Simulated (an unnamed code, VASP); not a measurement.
One calculation of TiAl3, two programs

```
CELL_PARAMETERS angstrom
-3.94796 0.00000 0.00000
0.00000 3.94796 3.94796
0.00000 3.94796 -3.94796
ATOMIC_POSITIONS crystal
Ti 0.00000 0.00000 0.00000
Ti 0.00000 0.50000 0.50000
Al 0.50000 0.74073 0.75927
Al 0.50000 0.25927 0.24073
Al 0.50000 0.74073 0.24073
Al 0.50000 0.25927 0.75927
Al 0.00000 0.50000 0.00000
Al 0.00000 0.00000 0.50000
```

Change from the starting cell: mode 4 frozen in at +0.000 Å and mode 18 at -0.073 Å (largest displacements).

Alike in both runs: task single point; functional PBEsol; k mesh 10 × 8 × 8; occupations gaussian, width 0.15 eV; no spin polarisation.

|  | VASP | unnamed code |
| --- | --- | --- |
| version | VASP 6.6.1 | unnamed code |
| potentials or method | VASP PAW PBE potentials, release 64 (Ti_sv, Al) | scalar-relativistic, plane waves, PAW |
| plane-wave cutoff (eV) | 520 | 520 |
| valence electrons in the cell | 42 | 42 |

The unnamed code gave:

```
gap on the k mesh at the Fermi level (eV)                     : none
pressure (GPa)                                                : 0.4
traceless stress, the component that is largest in VASP (GPa) : -0.29
rms of the force components (eV/Å)                            : 0.268
```

Q: Which values does VASP return?

A: gap on the k mesh at the Fermi level (eV): none; pressure (GPa): 0.5; traceless stress, the component that is largest in VASP (GPa): -0.29; rms of the force components (eV/Å): 0.270.

VASP's potentials were made for PBE, not for PBEsol, and the unnamed code warns of the same on its side. Atom by atom the forces differ by 0.002 eV/Å (rms over components). A gap of «none» marks a metal or a gap that the smearing closes. The functional is the same, so the differences come from potentials, cutoffs and numerics.

How long it took:

- unnamed code: 9 s of wall time on 4 threads of an Arm Neoverse V1, started by `dft run input.yaml --threads 4 --pin off --max-ram 8192MiB --backend cpu --events-out ev --progress --plain --runs-dir out`.

Each run was timed once on a shared host, so it is rough. A time includes anything else that the run computed. The unnamed code was a development build. These times show the scale of the cost.
